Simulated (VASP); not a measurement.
# B5W2 (R-3m) in VASP: a series of runs

The runs below take B5W2 through single point, relaxation of cell and atoms, with PBE.

Program: VASP 6.6.1. These are calculated values, not measurements. Logs are shortened: lines on timing, memory, paths and dates and some standing lists are left out, and cuts for length are marked.

**1. The cell of the first run**

Symmetry: R-3m, No. 166, trigonal system. The conventional cell has a = 3.011 Å, b = 3.011 Å, c = 20.930 Å, α = 90.00°, β = 90.00°, γ = 120.00°. Within 2.4 Å of B (site symmetry 3m) lie 6 B at 1.78 to 1.92 Å and 4 W at 2.31 to 2.32 Å. B (site symmetry 3m) has 3 B at 1.74 Å and 6 W at 2.34 to 2.35 Å within 2.4 Å. Within 2.4 Å of B (site symmetry -3m) lie 6 B at 1.78 Å. Within 3.2 Å of W (site symmetry 3m) lie 13 B at 2.31 to 2.59 Å and 7 W at 3.01 to 3.14 Å.

**2. Single point, PBE**

The input, INCAR:

```
SYSTEM = B5W2
  ALGO = Normal
  EDIFF = 1E-6
  ENCUT = 520
  GGA = PE
  ISIF = 2
  ISMEAR = 0
  LASPH = .TRUE.
  LCHARG = .FALSE.
  LREAL = .FALSE.
  LWAVE = .FALSE.
  NBANDS = 30
  NELM = 60
  PREC = Accurate
  SIGMA = 0.1
```

The input, KPOINTS:

```
k-points
0
G
  6 6 6
  0 0 0
```

The input, POSCAR:

```
B5W2
1.0
    1.5054994800      0.8692005300      6.9766697900
   -1.5054994800      0.8692005300      6.9766697900
    0.0000000000     -1.7384010600      6.9766697900
B W
5 2
Direct
    0.1860000000      0.1860000000      0.1860000000
    0.8140000000      0.8140000000      0.8140000000
    0.3330000000      0.3330000000      0.3330000000
    0.6670000000      0.6670000000      0.6670000000
    0.5000000000      0.5000000000      0.5000000000
    0.0750000000      0.0750000000      0.0750000000
    0.9250000000      0.9250000000      0.9250000000
```

Potentials or basis: VASP PAW PBE potentials, release 64 (B, W_sv).

Launch:

```
$ cat potpaw_PBE.64/B/POTCAR potpaw_PBE.64/W_sv/POTCAR > POTCAR
$ mpirun -np 1 vasp_std > vasp.out
```

OUTCAR:

```text
SYSTEM = B5W2
   EDIFF = 1E-6
   ENCUT = 520
   GGA = PE
   ISIF = 2
   ISMEAR = 0
   LASPH = .TRUE.
   LREAL = .FALSE.
   NELM = 60
   PREC = Accurate

 ion  position               nearest neighbor table
   1  0.186  0.186  0.186-   5 1.78   5 1.78   5 1.78   2 1.92   2 1.92   2 1.92   7 2.31   7 2.31
                             7 2.31   6 2.32
   2  0.814  0.814  0.814-   5 1.78   5 1.78   5 1.78   1 1.92   1 1.92   1 1.92   6 2.31   6 2.31
                             6 2.31   7 2.32
   3  0.333  0.333  0.333-   4 1.74   4 1.74   4 1.74   7 2.34   7 2.34   7 2.34   6 2.35   6 2.35
                             6 2.35
   4  0.667  0.667  0.667-   3 1.74   3 1.74   3 1.74   6 2.34   6 2.34   6 2.34   7 2.35   7 2.35
                             7 2.35
   5  0.500  0.500  0.500-   1 1.78   2 1.78   1 1.78   1 1.78   2 1.78   2 1.78   6 2.59   7 2.59
                             6 2.59   7 2.59   6 2.59   7 2.59
   6  0.075  0.075  0.075-   2 2.31   2 2.31   2 2.31   1 2.32   4 2.34   4 2.34   4 2.34   3 2.35
                             3 2.35   3 2.35   5 2.59   5 2.59   5 2.59   7 3.14
   7  0.925  0.925  0.925-   1 2.31   1 2.31   1 2.31   2 2.32   3 2.34   3 2.34   3 2.34   4 2.35
                             4 2.35   4 2.35   5 2.59   5 2.59   5 2.59   6 3.14

  LATTYP: Found a trigonal (rhomboedric) cell.
 ALAT       =     7.1899902367
 COS(alpha) =     0.9123131207

  Lattice vectors:

 A1 = (   1.5054994800,   0.8692005300,   6.9766697900)
 A2 = (  -1.5054994800,   0.8692005300,   6.9766697900)
 A3 = (   0.0000000000,  -1.7384010600,   6.9766697900)

Analysis of symmetry for initial positions (statically):
=====================================================================
 Subroutine PRICEL returns:
 Original cell was already a primitive cell.

 Routine SETGRP: Setting up the symmetry group for a
 trigonal (rhombohedral) supercell.

 Subroutine GETGRP returns: Found 12 space group operations
 (whereof 12 operations were pure point group operations)
 out of a pool of 12 trial point group operations.

The static configuration has the point symmetry D_3d.

Analysis of symmetry for dynamics (positions and initial velocities):
=====================================================================
 Subroutine PRICEL returns:
 Original cell was already a primitive cell.

 Routine SETGRP: Setting up the symmetry group for a
 trigonal (rhombohedral) supercell.

 Subroutine GETGRP returns: Found 12 space group operations
 (whereof 12 operations were pure point group operations)
 out of a pool of 12 trial point group operations.

The dynamic configuration has the point symmetry D_3d.

 Subroutine INISYM returns: Found 12 space group operations
 (whereof 12 operations are pure point group operations),
 and found     1 'primitive' translations

----------------------------------------------------------------------------------------

                                     Primitive cell

  volume of cell :      54.7772

  direct lattice vectors                    reciprocal lattice vectors
     1.505499480  0.869200530  6.976669790     0.332115691  0.191747084  0.047778287
    -1.505499480  0.869200530  6.976669790    -0.332115691  0.191747084  0.047778287
     0.000000000 -1.738401060  6.976669790     0.000000000 -0.383494167  0.047778287

  length of vectors
     7.189990237  7.189990237  7.189990237     0.386458977  0.386458977  0.386458977

  position of ions in fractional coordinates (direct lattice)
     0.186000000  0.186000000  0.186000000
     0.814000000  0.814000000  0.814000000
     0.333000000  0.333000000  0.333000000
     0.667000000  0.667000000  0.667000000
     0.500000000  0.500000000  0.500000000
     0.075000000  0.075000000  0.075000000
     0.925000000  0.925000000  0.925000000

  ion indices of the primitive-cell ions
   primitive index   ion index
                 1           1
                 2           2
                 3           3
                 4           4
                 5           5
                 6           6
                 7           7

----------------------------------------------------------------------------------------

 KPOINTS: k-points

Automatic generation of k-mesh.
 Grid dimensions read from file:
 generate k-points for:    6    6    6

 Generating k-lattice:

  Cartesian coordinates                     Fractional coordinates (reciprocal lattice)
     0.055352615  0.031957847  0.007963048     0.166666667  0.000000000  0.000000000
    -0.055352615  0.031957847  0.007963048     0.000000000  0.166666667  0.000000000
     0.000000000 -0.063915695  0.007963048     0.000000000  0.000000000  0.166666667

  Length of vectors
     0.064409830  0.064409830  0.064409830

  Shift w.r.t. Gamma in fractional coordinates (k-lattice)
     0.000000000  0.000000000  0.000000000

 Subroutine IBZKPT returns following result:
 ===========================================

 Found     32 irreducible k-points:

 Following reciprocal coordinates:
            Coordinates               Weight
  0.000000  0.000000  0.000000      1.000000
  0.166667 -0.000000 -0.000000      6.000000
  0.333333 -0.000000 -0.000000      6.000000
  0.500000 -0.000000 -0.000000      3.000000
  0.166667  0.166667 -0.000000      6.000000
  0.333333  0.166667 -0.000000     12.000000
[... 16 lines left out ...]
  0.500000  0.500000  0.166667      6.000000
 -0.333333  0.500000  0.166667     12.000000
 [... further k-points ...]
   k-points           NKPTS =     32   k-points in BZ     NKDIM =     32   number of bands    NBANDS=     30
   number of dos      NEDOS =    301   number of ions     NIONS =      7
   total plane-waves  NPLWV = 157464
   dimension x,y,z NGX =    54 NGY =   54 NGZ =   54
   dimension x,y,z NGXF=   108 NGYF=  108 NGZF=  108
   ions per type =               5   2
   NGX,Y,Z   is equivalent  to a cutoff of  12.49, 12.49, 12.49 a.u.
   NGXF,Y,Z  is equivalent  to a cutoff of  24.97, 24.97, 24.97 a.u.
 SYSTEM =  B5W2
   PREC   = accura    normal or accurate (medium, high low for compatibility)
   ISTART =      0    job   : 0-new  1-cont  2-samecut
   ICHARG =      2    charge: 1-file 2-atom 10-const
   ISPIN  =      1    spin polarized calculation?
   LNONCOLLINEAR =      F non collinear calculations
   LSORBIT =      F    spin-orbit coupling
   LASPH  =      T    aspherical Exc in radial PAW
   ENCUT  =  520.0 eV  38.22 Ry    6.18 a.u.  13.37 13.37 13.37*2*pi/ulx,y,z
   NELM   =     60;   NELMIN=  2; NELMDL= -5     # of ELM steps
   EDIFF  = 0.1E-05   stopping-criterion for ELM
   LREAL  =      F    real-space projection
   EDIFFG = 0.1E-04   stopping-criterion for IOM
   NSW    =      0    number of steps for IOM
   IBRION =     -1    ionic relax: 0-MD 1-quasi-New 2-CG
   NFREE  =      0    steps in history (QN), initial steepest desc. (CG)
   ISIF   =      2    stress and relaxation
   ISYM   =      2    0-nonsym 1-usesym 2-fastsym
   POTIM  = 0.5000    time-step for ionic-motion
   TEBEG  =    0.0;   TEEND  =   0.0 temperature during run
   PSTRESS=    0.0 pullay stress
   NELECT =      43.0000    total number of electrons
   NUPDOWN=      -1.0000    fix difference up-down
   EMIN   =  10.00;   EMAX   =-10.00  energy-range for DOS
   EFERMI =   0.00;   METHOD = LEGACY
   ISMEAR =     0;   SIGMA  =   0.10  broadening in eV -4-tet -1-fermi 0-gaus
   EFERMI_NEDOS =   21; number of points for ismear=-14 and -15
   IALGO  =     38    algorithm
   IMIX   =      4    mixing-type and parameters
     AMIX     =   0.40;   BMIX     =  1.00
     AMIX_MAG =   1.60;   BMIX_MAG =  1.00
  volume/ion in A,a.u.               =       7.83        52.81
  Fermi-wavevector in a.u.,A,eV,Ry     =   1.510188  2.853841 31.030364  2.280667
  Thomas-Fermi vector in A             =   2.620411
   LORBIT       =      0    0 simple, 1 ext, 2 COOP (PROOUT), +10 PAW based schemes
   GGA     = PE    functional components
   LHFCALC =     F    Hartree Fock is set to
   AEXX    =    0.0000 exact exchange contribution
   IVDW    =     0    specifies the selected vdW correction
   LEPSILON=     F    determine dielectric tensor
   LRPA    =     F    only Hartree local field effects (RPA)
 non-spin polarized calculation
 Gauss-broadening in eV      SIGMA  =   0.10
  energy-cutoff  :      520.00
  volume of cell :       54.78
 maximum number of plane-waves:      1531
 NGX is ok and might be reduce to    54

 number of electron      43.0000000 magnetization

 Free energy of the ion-electron system (eV)
  ---------------------------------------------------
  ext. energy  EPLUGINS =         0.00000000
  ---------------------------------------------------
  free energy    TOTEN  =       -57.16140582 eV

  energy without entropy =      -57.14702407  energy(sigma->0) =      -57.15421494

 E-fermi :  13.1340     XC(G=0): -13.8456

 val. band max:       13.0812542168   @ k =   0.5000   0.5000   0.5000
 cond. band min:      13.1465889676   @ k =  -0.1667   0.1667   0.1667
 fundamental gap:      0.0653347508
 Fermi energy:        13.1340195190

 k-point     1 :       0.0000    0.0000    0.0000
  band No.  band energies     occupation
      1     -61.9166      2.00000
      2     -61.9107      2.00000
      3     -26.5657      2.00000
      4     -26.3780      2.00000
      5     -25.9489      2.00000
      6     -25.9489      2.00000
[... 22 lines left out ...]
     29      15.6860      0.00000
     30      17.2261      0.00000

 k-point     2 :       0.1667   -0.0000   -0.0000
  band No.  band energies     occupation
      1     -61.9072      2.00000
      2     -61.9014      2.00000
      3     -26.5353      2.00000
      4     -26.3547      2.00000
      5     -26.1021      2.00000
      6     -26.0853      2.00000
[... 22 lines left out ...]
     29      16.4381      0.00000
     30      17.8449      0.00000

 k-point     3 :       0.3333   -0.0000   -0.0000
  band No.  band energies     occupation
      1     -61.8886      2.00000
      2     -61.8829      2.00000
      3     -26.4739      2.00000
      4     -26.3980      2.00000
      5     -26.3749      2.00000
      6     -26.3078      2.00000
[... 682 lines left out ...]
     29      17.9986      0.00000
     30      18.8113      0.00000

 k-point    24 :      -0.3333    0.5000    0.1667
  band No.  band energies     occupation
      1     -61.8793      2.00000
      2     -61.8736      2.00000
      3     -26.4667      2.00000
      4     -26.4440      2.00000
      5     -26.4342      2.00000
      6     -26.2917      2.00000
[... 22 lines left out ...]
     29      17.8903      0.00000
     30      18.7525      0.00000

 [... further k-points ...]
[... 5 lines left out ...]
  --------------------------------------------------------------------------------------
  -------------------------------------------------------------------------------------
  Total       10.5594985     10.5594985      8.9361499      0.0000000      0.0000000      0.0000000
  in kB      308.8544510    308.8544510    261.3731759      0.0000000      0.0000000      0.0000000
  external PRESSURE =     293.0273593 kB  Pullay stress =       0.0000000 kB

 VOLUME and BASIS-vectors are now :
 -----------------------------------------------------------------------------
  energy-cutoff  :      520.00
  volume of cell :       54.78
      direct lattice vectors                 reciprocal lattice vectors
     1.505499480  0.869200530  6.976669790     0.332115691  0.191747084  0.047778287
    -1.505499480  0.869200530  6.976669790    -0.332115691  0.191747084  0.047778287
     0.000000000 -1.738401060  6.976669790     0.000000000 -0.383494167  0.047778287

 POSITION                                       TOTAL-FORCE (eV/Angst)
 -----------------------------------------------------------------------------------
      0.00000      0.00000      3.89298         0.000000      0.000000     -0.335222
      0.00000      0.00000     17.03703         0.000000     -0.000000      0.335222
      0.00000      0.00000      6.96969         0.000000      0.000000     -0.414413
      0.00000      0.00000     13.96032         0.000000      0.000000      0.414413
      0.00000      0.00000     10.46500         0.000000     -0.000000      0.000000
      0.00000      0.00000      1.56975         0.000000      0.000000      0.218418
      0.00000      0.00000     19.36026         0.000000     -0.000000     -0.218418
 -----------------------------------------------------------------------------------
    total drift:                                0.000000      0.000000      0.000000

  FREE ENERGIE OF THE ION-ELECTRON SYSTEM (eV)
  ---------------------------------------------------
  free  energy   TOTEN  =       -57.1614058229 eV

  energy  without entropy=      -57.1470240651  energy(sigma->0) =      -57.15421494
```

Run time: 96 s. Hardware: 1 thread of Intel Xeon 6975P-C (Granite Rapids), shared host; peak memory 0.4 GiB.

What came out:

| Property | Result |
| --- | --- |
| Free energy | -57.1614 eV |
| Pressure | 29.3 GPa |
| Largest force | 0.414 eV/Å |
| Band gap on the k mesh | zero (an odd number of electrons rules out a gap without spin polarisation) |

Forces in eV/Å, atoms in the order of the input:
```
B    0.000  0.000 -0.335
B    0.000  0.000  0.335
B    0.000  0.000 -0.414
B    0.000  0.000  0.414
B    0.000  0.000  0.000
W    0.000  0.000  0.218
W    0.000  0.000 -0.218
```

Stress tensor (GPa, compression positive):
```
30.89  0.00  0.00
 0.00 30.89  0.00
 0.00  0.00 26.14
```

Levels at points of the mesh, in eV from the Fermi level:
| k point | band 19 | band 20 | band 21 | band 22 | band 23 | band 24 |
| --- | --- | --- | --- | --- | --- | --- |
| (0.00, 0.00, 0.00) | -3.70 | -2.39 | -2.39 | -1.90 | -0.83 | -0.83 |
| (0.50, 0.00, 0.00) | -4.69 | -1.31 | 0.34 | 0.75 | 0.98 | 1.98 |
| (0.50, 0.50, 0.00) | -4.84 | -1.63 | 0.32 | 0.58 | 2.00 | 2.03 |
| (0.50, 0.50, 0.50) | -3.51 | -2.55 | -2.32 | -2.32 | -0.23 | -0.23 |

Caveat: the k points lie up to 0.40 Å⁻¹ apart, too coarse for converged energies and pressures of a metal; spin-orbit coupling is left out, which moves the levels of the heavy elements; an odd number of electrons without spin polarisation forces a metal; a magnetic or distorted state may lie lower.

**3. Single point, PBE**

This run uses another cell than the first one, of 8.46 Å³/atom.

The input, INCAR:

```
SYSTEM = B5W2
PREC     = Accurate       ! precision mode
ENCUT    = 520            ! plane-wave cutoff, eV
EDIFF    = 1E-7           ! SCF threshold, eV
ISMEAR   = 0              ! smearing method
SIGMA    = 0.1            ! smearing width, eV
LREAL    = .False.        ! projectors in reciprocal space
LASPH    = .True.         ! aspherical terms in the spheres
NELM     = 100            ! most SCF steps
ALGO     = Normal         ! electronic algorithm
ISIF     = 2              ! what is computed and relaxed
LWAVE    = .False.        ! write WAVECAR
LCHARG   = .False.        ! write CHGCAR
GGA      = PE             ! functional
NBANDS   = 30             ! bands
```

The input, KPOINTS:

```
Automatic mesh
0
Gamma
  6 6 6
  0 0 0
```

The input, POSCAR:

```
B5W2
1.0
    1.5508980818      0.8954114250      7.1047810182
   -1.5508980818      0.8954114250      7.1047810182
    0.0000000000     -1.7908228500      7.1047810182
B W
5 2
Direct
    0.1852971670      0.1852971670      0.1852971670
    0.8147028330      0.8147028330      0.8147028330
    0.3312292965      0.3312292965      0.3312292965
    0.6687707035      0.6687707035      0.6687707035
    0.5000000000      0.5000000000      0.5000000000
    0.0758862194      0.0758862194      0.0758862194
    0.9241137806      0.9241137806      0.9241137806
```

Potentials or basis: VASP PAW PBE potentials, release 64 (B, W_sv).

Launch:

```
$ cat potpaw_PBE.64/B/POTCAR potpaw_PBE.64/W_sv/POTCAR > POTCAR
$ mpirun -np 1 vasp_std > vasp.out
```

Run time: 97 s. Hardware: 1 thread of Intel Xeon 6975P-C (Granite Rapids), shared host; peak memory 0.39 GiB.

It converged, with:

```yaml
Free_energy: -57.5801 eV
Pressure: 0.6 GPa
Largest_force: 0.007 eV/Å
Band_gap_on_the_k_mesh: zero (an odd number of electrons rules out a gap without spin polarisation)
```

Forces in eV/Å, atoms in the order of the input:
```
B    0.000  0.000 -0.007
B    0.000  0.000  0.007
B    0.000  0.000  0.003
B    0.000  0.000 -0.003
B    0.000  0.000  0.000
W    0.000  0.000  0.004
W    0.000  0.000 -0.004
```

Stress tensor (GPa, compression positive):
```
0.53 0.00 0.00
0.00 0.53 0.00
0.00 0.00 0.68
```

Levels at points of the mesh, in eV from the Fermi level:
```
           k point  band 19  band 20  band 21  band 22  band 23  band 24
(0.00, 0.00, 0.00)    -3.52    -2.11    -2.11    -1.83    -0.70    -0.70
(0.50, 0.00, 0.00)    -4.33    -1.39     0.36     0.74     1.10     1.68
(0.50, 0.50, 0.00)    -4.54    -1.45     0.15     0.56     1.69     1.90
(0.50, 0.50, 0.50)    -3.21    -2.35    -2.16    -2.16    -0.26    -0.26
```

Caveat: the k points lie up to 0.39 Å⁻¹ apart, too coarse for converged energies and pressures of a metal; spin-orbit coupling is left out, which moves the levels of the heavy elements; an odd number of electrons without spin polarisation forces a metal; a magnetic or distorted state may lie lower.

(Part 1 of 2 ends here.)

The gap in the log of VASP goes by the Fermi energy; the results here count the filled bands.